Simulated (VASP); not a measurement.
# P (Cmce) in VASP: single point with LDA

Aim: the single point of P with LDA.

Program: VASP 6.6.1. These are calculated values, not measurements. Logs are shortened: lines on timing, memory, paths and dates and some standing lists are left out, and cuts for length are marked.

### 1 The cell of the first run

The structure is orthorhombic, space group Cmce (No. 64). Conventional cell: a = 3.310 Å, b = 10.169 Å, c = 4.127 Å, α = 90.00°, β = 90.00°, γ = 90.00°. P (site symmetry m) has 3 P at 2.22 to 2.24 Å within 2.9 Å.

### 2 Single point, LDA

INCAR reads:

```
SYSTEM = P
ALGO     = Normal         ! electronic algorithm
EDIFF    = 1E-7           ! SCF threshold, eV
ENCUT    = 520            ! plane-wave cutoff, eV
GGA      = CA             ! functional
ISIF     = 2              ! what is computed and relaxed
ISMEAR   = 0              ! smearing method
LASPH    = .TRUE.         ! aspherical terms in the spheres
LCHARG   = .FALSE.        ! write CHGCAR
LREAL    = .FALSE.        ! projectors in reciprocal space
LWAVE    = .FALSE.        ! write WAVECAR
NBANDS   = 18             ! bands
NELM     = 100            ! most SCF steps
PREC     = Accurate       ! precision mode
SIGMA    = 0.05           ! smearing width, eV
```

KPOINTS reads:

```
k-points
0
G
  12 12 10
  0 0 0
```

POSCAR reads:

```
P
1.0
    1.6552304651     -5.0844496096      0.0000000000
    1.6552304651      5.0844496096      0.0000000000
    0.0000000000      0.0000000000      4.1271570460
P
4
Direct
    0.8935815793      0.1064184207      0.0710494458
    0.6064184207      0.3935815793      0.5710494458
    0.1064184207      0.8935815793      0.9289505542
    0.3935815793      0.6064184207      0.4289505542
```

Potentials or basis: VASP PAW LDA potentials, release 64 (P).

The run is started by

```sh
$ cat potpaw_LDA.64/P/POTCAR > POTCAR
$ mpirun -np 1 vasp_std > vasp.out
```

OUTCAR:

```text
SYSTEM = P
   EDIFF = 1E-7
   ENCUT = 520
   GGA = CA
   ISIF = 2
   ISMEAR = 0
   LASPH = .TRUE.
   LREAL = .FALSE.
   NELM = 100
   PREC = Accurate

 ion  position               nearest neighbor table
   1  0.894  0.106  0.071-   4 2.22   4 2.22   3 2.24
   2  0.606  0.394  0.571-   3 2.22   3 2.22   4 2.24
   3  0.106  0.894  0.929-   2 2.22   2 2.22   1 2.24
   4  0.394  0.606  0.429-   1 2.22   1 2.22   2 2.24

  LATTYP: Found a base centered orthorhombic cell.
 ALAT       =     3.3104609302
 B/A-ratio  =     3.0717472381
 C/A-ratio  =     1.2467016325

  Lattice vectors:

 A1 = (   1.6552304651,  -5.0844496096,   0.0000000000)
 A2 = (   1.6552304651,   5.0844496096,   0.0000000000)
 A3 = (   0.0000000000,   0.0000000000,   4.1271570460)

Analysis of symmetry for initial positions (statically):
=====================================================================
 Subroutine PRICEL returns:
 Original cell was already a primitive cell.

 Routine SETGRP: Setting up the symmetry group for a
 base centered orthorhombic supercell.

 Subroutine GETGRP returns: Found  8 space group operations
 (whereof  4 operations were pure point group operations)
 out of a pool of  8 trial point group operations.

The static configuration has the point symmetry C_2h.
 The point group associated with its full space group is D_2h.

Analysis of symmetry for dynamics (positions and initial velocities):
=====================================================================
 Subroutine PRICEL returns:
 Original cell was already a primitive cell.

 Routine SETGRP: Setting up the symmetry group for a
 base centered orthorhombic supercell.

 Subroutine GETGRP returns: Found  8 space group operations
 (whereof  4 operations were pure point group operations)
 out of a pool of  8 trial point group operations.

The dynamic configuration has the point symmetry C_2h.
 The point group associated with its full space group is D_2h.

 Subroutine INISYM returns: Found  8 space group operations
 (whereof  4 operations are pure point group operations),
 and found     1 'primitive' translations

----------------------------------------------------------------------------------------

                                     Primitive cell

  volume of cell :      69.4678

  direct lattice vectors                    reciprocal lattice vectors
     1.655230465 -5.084449610  0.000000000     0.302072739 -0.098339061  0.000000000
     1.655230465  5.084449610  0.000000000     0.302072739  0.098339061  0.000000000
     0.000000000  0.000000000  4.127157046     0.000000000  0.000000000  0.242297540

  length of vectors
     5.347094138  5.347094138  4.127157046     0.317676739  0.317676739  0.242297540

  position of ions in fractional coordinates (direct lattice)
     0.893581579  0.106418421  0.071049446
     0.606418421  0.393581579  0.571049446
     0.106418421  0.893581579  0.928950554
     0.393581579  0.606418421  0.428950554

  ion indices of the primitive-cell ions
   primitive index   ion index
                 1           1
                 2           2
                 3           3
                 4           4

----------------------------------------------------------------------------------------

 KPOINTS: k-points

Automatic generation of k-mesh.
 Grid dimensions read from file:
 generate k-points for:   12   12   10

 Generating k-lattice:

  Cartesian coordinates                     Fractional coordinates (reciprocal lattice)
     0.025172728 -0.008194922  0.000000000     0.083333333  0.000000000  0.000000000
     0.025172728  0.008194922  0.000000000     0.000000000  0.083333333  0.000000000
     0.000000000  0.000000000  0.024229754     0.000000000  0.000000000  0.100000000

  Length of vectors
     0.026473062  0.026473062  0.024229754

  Shift w.r.t. Gamma in fractional coordinates (k-lattice)
     0.000000000  0.000000000  0.000000000

 Subroutine IBZKPT returns following result:
 ===========================================

 Found    258 irreducible k-points:

 Following reciprocal coordinates:
            Coordinates               Weight
  0.000000  0.000000  0.000000      1.000000
  0.083333  0.000000  0.000000      4.000000
  0.166667  0.000000  0.000000      4.000000
  0.250000  0.000000  0.000000      4.000000
  0.333333  0.000000  0.000000      4.000000
  0.416667  0.000000  0.000000      4.000000
[... 16 lines left out ...]
  0.500000  0.166667  0.000000      4.000000
 -0.416667  0.166667  0.000000      4.000000
 [... further k-points ...]
   k-points           NKPTS =    258   k-points in BZ     NKDIM =    258   number of bands    NBANDS=     18
   number of dos      NEDOS =    301   number of ions     NIONS =      4
   total plane-waves  NPLWV =  51200
   dimension x,y,z NGX =    40 NGY =   40 NGZ =   32
   dimension x,y,z NGXF=    80 NGYF=   80 NGZF=   64
   ions per type =               4
   NGX,Y,Z   is equivalent  to a cutoff of  12.44, 12.44, 12.89 a.u.
   NGXF,Y,Z  is equivalent  to a cutoff of  24.87, 24.87, 25.78 a.u.
 SYSTEM =  P
   PREC   = accura    normal or accurate (medium, high low for compatibility)
   ISTART =      0    job   : 0-new  1-cont  2-samecut
   ICHARG =      2    charge: 1-file 2-atom 10-const
   ISPIN  =      1    spin polarized calculation?
   LNONCOLLINEAR =      F non collinear calculations
   LSORBIT =      F    spin-orbit coupling
   LASPH  =      T    aspherical Exc in radial PAW
   ENCUT  =  520.0 eV  38.22 Ry    6.18 a.u.   9.94  9.94  7.67*2*pi/ulx,y,z
   NELM   =    100;   NELMIN=  2; NELMDL= -5     # of ELM steps
   EDIFF  = 0.1E-06   stopping-criterion for ELM
   LREAL  =      F    real-space projection
   EDIFFG = 0.1E-05   stopping-criterion for IOM
   NSW    =      0    number of steps for IOM
   IBRION =     -1    ionic relax: 0-MD 1-quasi-New 2-CG
   NFREE  =      0    steps in history (QN), initial steepest desc. (CG)
   ISIF   =      2    stress and relaxation
   ISYM   =      2    0-nonsym 1-usesym 2-fastsym
   POTIM  = 0.5000    time-step for ionic-motion
   TEBEG  =    0.0;   TEEND  =   0.0 temperature during run
   PSTRESS=    0.0 pullay stress
   NELECT =      20.0000    total number of electrons
   NUPDOWN=      -1.0000    fix difference up-down
   EMIN   =  10.00;   EMAX   =-10.00  energy-range for DOS
   EFERMI =   0.00;   METHOD = LEGACY
   ISMEAR =     0;   SIGMA  =   0.05  broadening in eV -4-tet -1-fermi 0-gaus
   EFERMI_NEDOS =   21; number of points for ismear=-14 and -15
   IALGO  =     38    algorithm
   IMIX   =      4    mixing-type and parameters
     AMIX     =   0.40;   BMIX     =  1.00
     AMIX_MAG =   1.60;   BMIX_MAG =  1.00
  volume/ion in A,a.u.               =      17.37       117.20
  Fermi-wavevector in a.u.,A,eV,Ry     =   1.080995  2.042784 15.899091  1.168550
  Thomas-Fermi vector in A             =   2.217000
   LORBIT       =      0    0 simple, 1 ext, 2 COOP (PROOUT), +10 PAW based schemes
   GGA     = CA    functional components
   LHFCALC =     F    Hartree Fock is set to
   AEXX    =    0.0000 exact exchange contribution
   IVDW    =     0    specifies the selected vdW correction
   LEPSILON=     F    determine dielectric tensor
   LRPA    =     F    only Hartree local field effects (RPA)
 non-spin polarized calculation
 Gauss-broadening in eV      SIGMA  =   0.05
  energy-cutoff  :      520.00
  volume of cell :       69.47
 maximum number of plane-waves:      1888
   NGX = 19   NGY = 19   NGZ = 15

 number of electron      19.9999998 magnetization

 Free energy of the ion-electron system (eV)
  ---------------------------------------------------
  ext. energy  EPLUGINS =         0.00000000
  ---------------------------------------------------
  free energy    TOTEN  =       -24.11610081 eV

  energy without entropy =      -24.11593983  energy(sigma->0) =      -24.11602032

 E-fermi :   7.4507     XC(G=0): -10.5132

 val. band max:        7.4218897504   @ k =   0.5000   0.1667   0.0000
 cond. band min:       7.4690822478   @ k =   0.4167   0.2500   0.0000
 fundamental gap:      0.0471924973
 Fermi energy:         7.4507102581

 k-point     1 :       0.0000    0.0000    0.0000
  band No.  band energies     occupation
      1      -8.5786      2.00000
      2      -5.1611      2.00000
      3      -1.5630      2.00000
      4       0.0889      2.00000
      5       2.3061      2.00000
      6       3.3783      2.00000
[... 10 lines left out ...]
     17      14.6698      0.00000
     18      14.8533      0.00000

 k-point     2 :       0.0833    0.0000    0.0000
  band No.  band energies     occupation
      1      -8.4897      2.00000
      2      -5.0925      2.00000
      3      -1.6419      2.00000
      4       0.1841      2.00000
      5       2.3906      2.00000
      6       2.8894      2.00000
[... 10 lines left out ...]
     17      13.8653      0.00000
     18      14.5095      0.00000

 k-point     3 :       0.1667    0.0000    0.0000
  band No.  band energies     occupation
      1      -8.2242      2.00000
      2      -4.8857      2.00000
      3      -1.9476      2.00000
      4       0.4650      2.00000
      5       1.8256      2.00000
      6       2.3596      2.00000
[... 10 lines left out ...]
     17      12.4736      0.00000
     18      14.3836      0.00000

 k-point     4 :       0.2500    0.0000    0.0000
  band No.  band energies     occupation
      1      -7.7856      2.00000
      2      -4.5377      2.00000
      3      -2.5898      2.00000
      4       0.6004      2.00000
      5       0.9164      2.00000
      6       1.9998      2.00000
[... 375 lines left out ...]
      4      -1.2674      2.00000
      5       2.2480      2.00000
      6       2.6288      2.00000
[... 10 lines left out ...]
     17      14.5108      0.00000
     18      14.6591      0.00000

 k-point    23 :       0.5000    0.1667    0.0000
  band No.  band energies     occupation
      1      -7.0113      2.00000
      2      -4.4941      2.00000
      3      -3.6161      2.00000
      4      -0.2194      2.00000
      5       2.0532      2.00000
      6       2.0975      2.00000
[... 10 lines left out ...]
     17      14.2750      0.00000
     18      14.7232      0.00000

 k-point    24 :      -0.4167    0.1667    0.0000
  band No.  band energies     occupation
      1      -7.6262      2.00000
      2      -4.9797      2.00000
      3      -2.6434      2.00000
      4       0.8469      2.00000
      5       1.4880      2.00000
      6       2.0293      2.00000
[... 10 lines left out ...]
     17      12.7841      0.00000
     18      13.5767      0.00000

 [... further k-points ...]

------------------------ aborting loop because EDIFF is reached ----------------------------------------

  FORCE on cell =-STRESS in cart. coord.  units (eV):
  Direction    XX          YY          ZZ          XY          YZ          ZX
  --------------------------------------------------------------------------------------
  -------------------------------------------------------------------------------------
  Total       -0.1195269     -0.1314667     -0.1208012      0.0000000     -0.0000000      0.0000000
  in kB       -2.7567201     -3.0320950     -2.7861116      0.0000000     -0.0000000      0.0000000
  external PRESSURE =      -2.8583089 kB  Pullay stress =       0.0000000 kB

 VOLUME and BASIS-vectors are now :
 -----------------------------------------------------------------------------
  energy-cutoff  :      520.00
  volume of cell :       69.47
      direct lattice vectors                 reciprocal lattice vectors
     1.655230465 -5.084449610  0.000000000     0.302072739 -0.098339061  0.000000000
     1.655230465  5.084449610  0.000000000     0.302072739  0.098339061  0.000000000
     0.000000000  0.000000000  4.127157046     0.000000000  0.000000000  0.242297540

 POSITION                                       TOTAL-FORCE (eV/Angst)
 -----------------------------------------------------------------------------------
      1.65523     -4.00229      0.29323         0.000000     -0.031799      0.037914
      1.65523     -1.08216      2.35681         0.000000      0.031799      0.037914
      1.65523      4.00229      3.83392         0.000000      0.031799     -0.037914
      1.65523      1.08216      1.77035         0.000000     -0.031799     -0.037914
 -----------------------------------------------------------------------------------
    total drift:                                0.000000      0.000000      0.000000

  FREE ENERGIE OF THE ION-ELECTRON SYSTEM (eV)
  ---------------------------------------------------
  free  energy   TOTEN  =       -24.1161008090 eV

  energy  without entropy=      -24.1159398287  energy(sigma->0) =      -24.11602032
```

Wall time 2.7 min (1 thread of Intel Xeon Platinum 8559C (Emerald Rapids), shared host); peak memory 0.33 GiB.

What came out:

```
Free energy            : -24.1161 eV
Pressure               : -0.3 GPa
Largest force          : 0.049 eV/Å
Band gap on the k mesh : zero (bands 10 and 11 overlap by 0.36 eV)
```

Forces in eV/Å, atoms in the order of the input:
```
P    0.000 -0.032  0.038
P    0.000  0.032  0.038
P    0.000  0.032 -0.038
P    0.000 -0.032 -0.038
```

Levels at points of the mesh, in eV from the Fermi level:
| k point | band 7 | band 8 | band 9 | band 10 | band 11 | band 12 | band 13 | band 14 |
| --- | --- | --- | --- | --- | --- | --- | --- | --- |
| (0.00, 0.00, 0.00) | -4.06 | -2.86 | -2.63 | -1.31 | 1.07 | 1.23 | 1.91 | 3.56 |
| (0.50, 0.00, 0.00) | -3.16 | -3.16 | -2.60 | -2.60 | 0.77 | 0.77 | 1.10 | 1.10 |
| (0.50, 0.50, 0.00) | -4.35 | -2.11 | -1.84 | -0.45 | 0.50 | 0.69 | 2.51 | 3.26 |
| (0.00, 0.00, 0.50) | -3.03 | -3.03 | -0.77 | -0.77 | 1.52 | 1.52 | 2.21 | 2.21 |
| (0.50, 0.00, 0.50) | -5.78 | -5.78 | -2.08 | -2.08 | 1.57 | 1.57 | 4.91 | 4.91 |
| (0.50, 0.50, 0.50) | -2.38 | -2.38 | -1.16 | -1.16 | 1.31 | 1.31 | 2.80 | 2.80 |

The gap in the log of VASP goes by the Fermi energy; the results here count the filled bands.